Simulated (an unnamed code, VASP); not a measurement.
One calculation of In2SbN, two programs

INCAR

```
SYSTEM = In2SbN
  PREC = Accurate
  ENCUT = 600
  EDIFF = 1E-6
  ISMEAR = -1
  SIGMA = 0.02
  LREAL = .FALSE.
  LASPH = .TRUE.
  NELM = 120
  ALGO = Normal
  ISIF = 2
  LWAVE = .FALSE.
  LCHARG = .TRUE.
  GGA = PE
  LELF = .TRUE.
  LVHAR = .TRUE.
  NBANDS = 46
  GGA_COMPAT = .FALSE.
```

KPOINTS

```
regular mesh
0
G
  6 6 6
  0 0 0
```

The input POSCAR:

```
In2SbN
1.0
   -2.9117130332      2.9117130332      5.5227329010
    2.9117130332     -2.9117130332      5.5227329010
    2.9117130332      2.9117130332     -5.5227329010
N In Sb
2 4 2
Direct
    0.0000000000      0.0000000000      0.0000000000
    0.2500000000      0.7500000000      0.5000000000
    0.6250000000      0.7157382287      0.5907382287
    0.9657382287      0.3750000000      0.0907382287
    0.1250000000      0.0342617713      0.4092617713
    0.2842617713      0.8750000000     -0.0907382287
    0.5000000000      0.5000000000      0.0000000000
    0.7500000000      0.2500000000      0.5000000000
```

Input for the unnamed code:

```yaml
crystal:
  lattice:
    - [-2.9117130332, 2.9117130332, 5.522732901]
    - [2.9117130332, -2.9117130332, 5.522732901]
    - [2.9117130332, 2.9117130332, -5.522732901]
  atoms:
    - { symbol: "N", position: [0.0, 0.0, 0.0] }
    - { symbol: In, position: [0.625, 0.7157382287, 0.5907382287] }
    - { symbol: "N", position: [0.25, 0.75, 0.5] }
    - { symbol: In, position: [0.9657382287, 0.375, 0.0907382287] }
    - { symbol: Sb, position: [0.5, 0.5, 0.0] }
    - { symbol: In, position: [0.125, 0.0342617713, 0.4092617713] }
    - { symbol: Sb, position: [0.75, 0.25, 0.5] }
    - { symbol: In, position: [0.2842617713, 0.875, -0.0907382287] }
kpoints:
  mp_grid: { grid: [6, 6, 6] }
  band_path:
    path:
      - [0.0, 0.0, 0.0]
      - [0.0, 0.0, 0.5]
      - [0.25, 0.25, 0.25]
      - [0.0, 0.5, 0.0]
      - [0.5, 0.5, -0.5]
      - [0.3194910814, 0.6805089186, -0.3194910814]
      - [-0.3194910814, 0.3194910814, 0.3194910814]
      - [-0.1389821628, 0.1389821628, 0.5]
      - [0.5, 0.5, -0.1389821628]
      - [-0.1597455407, 0.1597455407, 0.1597455407]
      - [-0.0319491081, 0.0319491081, 0.0319491081]
    npoints: 1
hamiltonian:
  xc: pbe
scf:
  occupations: { method: fermi_dirac, width: 0.02 }
  n_extra_bands: 6
output:
  forces: true
  stress: true
  eigenvalues: true
```

Alike in both runs: task single point; functional PBE; k mesh 6 × 6 × 6; occupations fermi-dirac, width 0.02 eV; no spin polarisation.

|  | VASP | unnamed code |
| --- | --- | --- |
| version | VASP 6.6.1 | unnamed code |
| potentials or method | VASP PAW PBE potentials, release 64 (N, In_d, Sb) | plane waves, PAW |
| plane-wave cutoff (eV) | 600 | 420 |
| valence electrons in the cell | 72 | 92 |

```tsv
	VASP	unnamed code	unnamed code less VASP
pressure (GPa)	2.3	2.2	-0.06
rms of the force components (eV/Å)	0.005	0.011	+0.0057
```

With one functional, cell and mesh, what is left measures potentials, basis and numerics. VASP's potentials hold 72 valence electrons a cell and the unnamed code's 92, so a difference there can come from the potentials and not from the codes.

Neither program's run includes spin-orbit coupling.

Time and hardware:

- unnamed code: 19 s of wall time on 2 threads of an Arm Neoverse V2, started by `dft run input.yaml --threads 2 --pin off --max-ram 3686MiB --backend cpu --events-out ev --progress --plain --runs-dir out`.

Each time is that of a single run on a shared host, so it is rough. A run may also have computed things that aren't shown. The unnamed code was a development build.
